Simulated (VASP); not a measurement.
# TiCo3 (P1) in VASP: single point with PBEsol

Aim: the single point of TiCo3 with PBEsol.

All numbers are computed with VASP 6.6.1; they aren't measurements. Logs are shortened: lines on timing, memory, paths and dates and some standing lists are left out, and cuts for length are marked.

## (1) The cell of the first run

The typed cell holds 4 atoms: a = 3.660 Å, b = 3.646 Å, c = 3.600 Å, α = 90.08°, β = 90.17°, γ = 87.63°.

## (2) Single point, PBEsol, collinear spin, ferrimagnetic start

INCAR

```
SYSTEM = TiCo3
PREC     = Accurate       ! precision mode
ENCUT    = 520            ! plane-wave cutoff, eV
EDIFF    = 1E-6           ! SCF threshold, eV
ISMEAR   = 0              ! smearing method
SIGMA    = 0.1            ! smearing width, eV
LREAL    = .FALSE.        ! projectors in reciprocal space
LASPH    = .TRUE.         ! aspherical terms in the spheres
NELM     = 150            ! most SCF steps
ALGO     = Fast           ! electronic algorithm
ISIF     = 2              ! what is computed and relaxed
LWAVE    = .FALSE.        ! write WAVECAR
LCHARG   = .TRUE.         ! write CHGCAR
ISPIN    = 2              ! spin polarisation
MAGMOM   = -0.34 1.19 1.14 1.16 ! initial moments
LORBIT   = 11             ! projections on sites
LMAXMIX  = 4              ! l up to which the mixer works
GGA      = PS             ! functional
LELF     = .TRUE.         ! ELF
LVHAR    = .TRUE.       
NBANDS   = 32             ! bands
```

KPOINTS

```
Automatic mesh
0
G
  6 6 6
  0 0 0
```

POSCAR

```
TiCo3
1.0
    3.6591064345      0.0754268660     -0.0052925882
    0.0754268660      3.6456468905     -0.0024109302
   -0.0052925882     -0.0024109302      3.5996722567
Ti Co
1 3
Direct
    0.0075993681     -0.0237615617     -0.0192210298
    0.0298564329      0.4917147949      0.5033253057
    0.4901663622      0.0268329772      0.5525157989
    0.4890078737      0.5601020124      0.0495260390
```

Potentials or basis: VASP PAW PBE potentials, release 64 (Ti_sv, Co).

Run with:

```
$ cat potpaw_PBE.64/Ti_sv/POTCAR potpaw_PBE.64/Co/POTCAR > POTCAR
$ mpirun -np 1 vasp_std > vasp.out
```

OUTCAR:

```text
SYSTEM = TiCo3
   PREC = Accurate
   ENCUT = 520
   EDIFF = 1E-6
   ISMEAR = 0
   LREAL = .FALSE.
   LASPH = .TRUE.
   NELM = 150
   ISIF = 2
   ISPIN = 2
   LORBIT = 11
   GGA = PS

 ion  position               nearest neighbor table
   1  0.008  0.976  0.981-   4 2.29   3 2.36   3 2.44   2 2.46   4 2.49   2 2.55   2 2.58   2 2.66
                             3 2.72   3 2.80   4 2.80   4 2.83
   2  0.030  0.492  0.503-   3 2.35   4 2.37   1 2.46   1 2.55   4 2.57   1 2.58   4 2.60   3 2.64
                             1 2.66   3 2.66   3 2.72   4 2.80
   3  0.490  0.027  0.553-   2 2.35   1 2.36   1 2.44   4 2.47   4 2.48   2 2.64   4 2.64   4 2.66
                             2 2.66   1 2.72   2 2.72   1 2.80
   4  0.489  0.560  0.050-   1 2.29   2 2.37   3 2.47   3 2.48   1 2.49   2 2.57   2 2.60   3 2.64
                             3 2.66   2 2.80   1 2.80   1 2.83

  LATTYP: Found a triclinic cell.
 ALAT       =     3.6598875833
 B/A-ratio  =     1.3821683243
 C/A-ratio  =     0.9835485033
 COS(alpha) =     0.0011385645
 COS(beta)  =     0.0029298896
 COS(gamma) =     0.6937400365

  Lattice vectors:

 A1 = (   3.6591064345,   0.0754268660,  -0.0052925882)
 A2 = (   3.5836795685,  -3.5702200245,  -0.0028816580)
 A3 = (   0.0052925882,   0.0024109302,  -3.5996722567)

Analysis of symmetry for initial positions (statically):
=====================================================================
 Subroutine PRICEL returns:
 Original cell was already a primitive cell.

 Routine SETGRP: Setting up the symmetry group for a
 triclinic supercell.

 Subroutine GETGRP returns: Found  1 space group operations
 (whereof  1 operations were pure point group operations)
 out of a pool of  2 trial point group operations.

The static configuration has the point symmetry C_1 .

Analysis of symmetry for dynamics (positions and initial velocities):
=====================================================================
 Subroutine PRICEL returns:
 Original cell was already a primitive cell.

 Routine SETGRP: Setting up the symmetry group for a
 triclinic supercell.

 Subroutine GETGRP returns: Found  1 space group operations
 (whereof  1 operations were pure point group operations)
 out of a pool of  2 trial point group operations.

The dynamic configuration has the point symmetry C_1 .

Analysis of structural, dynamic, and magnetic symmetry:
=====================================================================
 Subroutine PRICEL returns:
 Original cell was already a primitive cell.

 Routine SETGRP: Setting up the symmetry group for a
 triclinic supercell.

 Subroutine GETGRP returns: Found  1 space group operations
 (whereof  1 operations were pure point group operations)
 out of a pool of  2 trial point group operations.

The overall configuration has the point symmetry C_1 .

 Subroutine INISYM returns: Found  1 space group operations
 (whereof  1 operations are pure point group operations),
 and found     1 'primitive' translations

----------------------------------------------------------------------------------------

                                     Primitive cell

  volume of cell :      47.9983

  direct lattice vectors                    reciprocal lattice vectors
     3.659106434  0.075426866 -0.005292588     0.273407940 -0.005656429  0.000398202
     0.075426866  3.645646891 -0.002410930    -0.005656429  0.274416887  0.000175478
    -0.005292588 -0.002410930  3.599672257     0.000398202  0.000175478  0.277803772

  length of vectors
     3.659887583  3.646427879  3.599676955     0.273466736  0.274475233  0.277804113

  position of ions in fractional coordinates (direct lattice)
     0.007599368  0.976238438  0.980778970
     0.029856433  0.491714795  0.503325306
     0.490166362  0.026832977  0.552515799
     0.489007874  0.560102012  0.049526039

  ion indices of the primitive-cell ions
   primitive index   ion index
                 1           1
                 2           2
                 3           3
                 4           4

[... 27 lines left out ...]
            Coordinates               Weight
  0.000000  0.000000  0.000000      1.000000
  0.166667 -0.000000  0.000000      2.000000
  0.333333  0.000000  0.000000      2.000000
  0.500000  0.000000  0.000000      1.000000
  0.000000  0.166667 -0.000000      2.000000
  0.166667  0.166667  0.000000      2.000000
[... 16 lines left out ...]
  0.333333 -0.000000  0.166667      2.000000
  0.500000  0.000000  0.166667      2.000000
 [... further k-points ...]
   k-points           NKPTS =    112   k-points in BZ     NKDIM =    112   number of bands    NBANDS=     32
   number of dos      NEDOS =    301   number of ions     NIONS =      4
   total plane-waves  NPLWV =  21952
   dimension x,y,z NGX =    28 NGY =   28 NGZ =   28
   dimension x,y,z NGXF=    56 NGYF=   56 NGZF=   56
   ions per type =               1   3
   NGX,Y,Z   is equivalent  to a cutoff of  12.72, 12.77, 12.93 a.u.
   NGXF,Y,Z  is equivalent  to a cutoff of  25.44, 25.53, 25.86 a.u.
 SYSTEM =  TiCo3
   PREC   = accura    normal or accurate (medium, high low for compatibility)
   ISTART =      0    job   : 0-new  1-cont  2-samecut
   ICHARG =      2    charge: 1-file 2-atom 10-const
   ISPIN  =      2    spin polarized calculation?
   LNONCOLLINEAR =      F non collinear calculations
   LSORBIT =      F    spin-orbit coupling
   LASPH  =      T    aspherical Exc in radial PAW
   ENCUT  =  520.0 eV  38.22 Ry    6.18 a.u.   6.80  6.78  6.69*2*pi/ulx,y,z
   NELM   =    150;   NELMIN=  2; NELMDL= -5     # of ELM steps
   EDIFF  = 0.1E-05   stopping-criterion for ELM
   LREAL  =      F    real-space projection
   EDIFFG = 0.1E-04   stopping-criterion for IOM
   NSW    =      0    number of steps for IOM
   IBRION =     -1    ionic relax: 0-MD 1-quasi-New 2-CG
   NFREE  =      0    steps in history (QN), initial steepest desc. (CG)
   ISIF   =      2    stress and relaxation
   ISYM   =      2    0-nonsym 1-usesym 2-fastsym
   POTIM  = 0.5000    time-step for ionic-motion
   TEBEG  =    0.0;   TEEND  =   0.0 temperature during run
   PSTRESS=    0.0 pullay stress
   NELECT =      39.0000    total number of electrons
   NUPDOWN=      -1.0000    fix difference up-down
   EMIN   =  10.00;   EMAX   =-10.00  energy-range for DOS
   EFERMI =   0.00;   METHOD = LEGACY
   ISMEAR =     0;   SIGMA  =   0.10  broadening in eV -4-tet -1-fermi 0-gaus
   EFERMI_NEDOS =   21; number of points for ismear=-14 and -15
   IALGO  =     68    algorithm
   IMIX   =      4    mixing-type and parameters
     AMIX     =   0.40;   BMIX     =  1.00
     AMIX_MAG =   1.60;   BMIX_MAG =  1.00
  volume/ion in A,a.u.               =      12.00        80.98
  Fermi-wavevector in a.u.,A,eV,Ry     =   1.527640  2.886821 31.751688  2.333683
  Thomas-Fermi vector in A             =   2.635508
   LORBIT       =     11    0 simple, 1 ext, 2 COOP (PROOUT), +10 PAW based schemes
   GGA     = PS    functional components
   LHFCALC =     F    Hartree Fock is set to
   AEXX    =    0.0000 exact exchange contribution
   IVDW    =     0    specifies the selected vdW correction
   LEPSILON=     F    determine dielectric tensor
   LRPA    =     F    only Hartree local field effects (RPA)
 spin polarized calculation
 RMM-DIIS sequential band-by-band and
 Gauss-broadening in eV      SIGMA  =   0.10
  energy-cutoff  :      520.00
  volume of cell :       48.00
 maximum number of plane-waves:      1310
   NGX = 13   NGY = 13   NGZ = 13

 number of electron      39.0000013 magnetization       2.7291788

 Free energy of the ion-electron system (eV)
  ---------------------------------------------------
  ext. energy  EPLUGINS =         0.00000000
  ---------------------------------------------------
  free energy    TOTEN  =       -32.05836113 eV

  energy without entropy =      -32.03604038  energy(sigma->0) =      -32.04720076

 E-fermi :   9.6422     XC(G=0): -13.1215

 val. band max:        9.6415733761   @ k =  -0.3333  -0.0000   0.1667
 cond. band min:       9.6429533127   @ k =  -0.1667   0.1667   0.5000
 fundamental gap:      0.0013799366
 Fermi energy:         9.6421670826

 spin component 1

 k-point     1 :       0.0000    0.0000    0.0000
  band No.  band energies     occupation
      1     -46.5529      1.00000
      2     -22.9322      1.00000
      3     -22.9093      1.00000
      4     -22.9028      1.00000
      5       1.7092      1.00000
      6       5.1992      1.00000
[... 805 lines left out ...]
     30      18.5536      0.00000
     31      20.4867      0.00000

 [... further k-points ...]

 spin component 2

 k-point     1 :       0.0000    0.0000    0.0000
  band No.  band energies     occupation
      1     -46.8806      1.00000
      2     -23.2591      1.00000
      3     -23.2470      1.00000
      4     -23.2338      1.00000
      5       1.7088      1.00000
      6       5.6739      1.00000
[... 805 lines left out ...]
     30      18.6906      0.00000
     31      20.7498      0.00000

 [... further k-points ...]

 [bands above 31 left out]

------------------------ aborting loop because EDIFF is reached ----------------------------------------

  FORCE on cell =-STRESS in cart. coord.  units (eV):
  Direction    XX          YY          ZZ          XY          YZ          ZX
  --------------------------------------------------------------------------------------
  -------------------------------------------------------------------------------------
  Total       -1.9038370     -2.5454585     -2.3478951     -1.6201805     -0.5165055     -0.3196496
  in kB      -63.5497880    -84.9670147    -78.3723787    -54.0813779    -17.2408750    -10.6698530
  external PRESSURE =     -75.6297271 kB  Pullay stress =       0.0000000 kB

 VOLUME and BASIS-vectors are now :
 -----------------------------------------------------------------------------
  energy-cutoff  :      520.00
  volume of cell :       48.00
      direct lattice vectors                 reciprocal lattice vectors
     3.659106434  0.075426866 -0.005292588     0.273407940 -0.005656429  0.000398202
     0.075426866  3.645646891 -0.002410930    -0.005656429  0.274416887  0.000175478
    -0.005292588 -0.002410930  3.599672257     0.000398202  0.000175478  0.277803772

 POSITION                                       TOTAL-FORCE (eV/Angst)
 -----------------------------------------------------------------------------------
      0.09625      3.55723      3.52809        -0.715484      1.214887      1.091218
      0.14367      1.79366      1.81046        -0.877700      0.444042      0.310105
      1.79267      0.13346      1.98622         0.711637     -0.106723     -1.114088
      1.83132      2.07870      0.17434         0.881547     -1.552206     -0.287235
 -----------------------------------------------------------------------------------
    total drift:                               -0.001570      0.003355      0.003212

  FREE ENERGIE OF THE ION-ELECTRON SYSTEM (eV)
  ---------------------------------------------------
  free  energy   TOTEN  =       -32.0583611319 eV

  energy  without entropy=      -32.0360403783  energy(sigma->0) =      -32.04720076

 total charge

# of ion       s       p       d       tot
------------------------------------------
    1        2.270   6.190   1.962  10.422
    2        0.504   0.483   7.310   8.297
    3        0.504   0.486   7.321   8.311
    4        0.505   0.487   7.322   8.314
--------------------------------------------------
tot          3.782   7.647  23.915  35.344

 magnetization (x)

# of ion       s       p       d       tot
------------------------------------------
    1       -0.008  -0.025  -0.345  -0.378
    2       -0.004  -0.019   1.118   1.095
    3       -0.006  -0.019   1.066   1.041
    4       -0.006  -0.018   1.084   1.060
--------------------------------------------------
tot         -0.024  -0.081   2.923   2.817
```

Run time: 11 min. Hardware: 1 thread of Oxide Virtual Turin-like, shared host; peak memory 0.32 GiB.

What came out:

```
Free energy                                           : -32.0584 eV
Pressure                                              : -7.6 GPa
Largest force                                         : 1.808 eV/Å
Net moment                                            : 2.73 μB per cell
Site moments                                          : Ti -0.38; Co +1.09, +1.04, +1.06 μB
Valence electrons inside the program's atomic spheres : Ti 10.42; Co 8.30, 8.31 (each value once)
```

Forces in eV/Å, atoms in the order of the input:
```
Ti  -0.715  1.215  1.091
Co  -0.878  0.444  0.310
Co   0.712 -0.107 -1.114
Co   0.882 -1.552 -0.287
```

Levels at points of the mesh, in eV from the Fermi level:
Spin up:
```
           k point  band 19  band 20  band 21  band 22  band 23  band 24
(0.00, 0.00, 0.00)    -0.16    -0.10     1.50     1.75     2.71     3.10
(0.50, 0.00, 0.00)    -0.95    -0.75    -0.13     1.28     1.43     1.65
(0.00, 0.50, 0.00)    -1.04    -0.75    -0.26     1.10     1.21     1.54
(0.50, 0.50, 0.00)    -1.29    -0.97    -0.82     1.00     1.39     1.67
(0.00, 0.00, 0.50)    -0.98    -0.72    -0.23     0.84     1.17     1.48
(0.50, 0.00, 0.50)    -1.42    -1.08    -0.76     1.18     1.30     1.73
(0.00, 0.50, 0.50)    -1.17    -0.87    -0.80     1.28     1.38     1.69
(0.50, 0.50, 0.50)    -0.35    -0.17     0.30     0.68     0.89     1.64
```
Spin down:
```csv
k point,band 15,band 16,band 17,band 18,band 19,band 20,band 21,band 22
"(0.00, 0.00, 0.00)",0.19,0.41,0.65,0.91,1.04,1.09,1.78,2.08
"(0.50, 0.00, 0.00)",-1.05,-0.42,-0.28,-0.07,0.15,0.51,1.03,1.47
"(0.00, 0.50, 0.00)",-0.78,-0.66,-0.32,-0.25,0.09,0.43,0.78,1.19
"(0.50, 0.50, 0.00)",-1.34,-0.99,-0.63,-0.38,-0.18,-0.10,0.19,1.55
"(0.00, 0.00, 0.50)",-0.67,-0.57,-0.40,-0.18,0.13,0.47,0.86,0.93
"(0.50, 0.00, 0.50)",-1.30,-1.14,-0.50,-0.38,-0.27,0.00,0.05,1.56
"(0.00, 0.50, 0.50)",-1.36,-0.62,-0.53,-0.45,-0.14,0.03,0.32,1.78
"(0.50, 0.50, 0.50)",-0.59,-0.46,-0.23,0.28,0.49,0.68,0.72,1.01
```

Caveat: the cell stands under tension; the PAW data sets were made with another functional, which shifts forces and pressure a little.
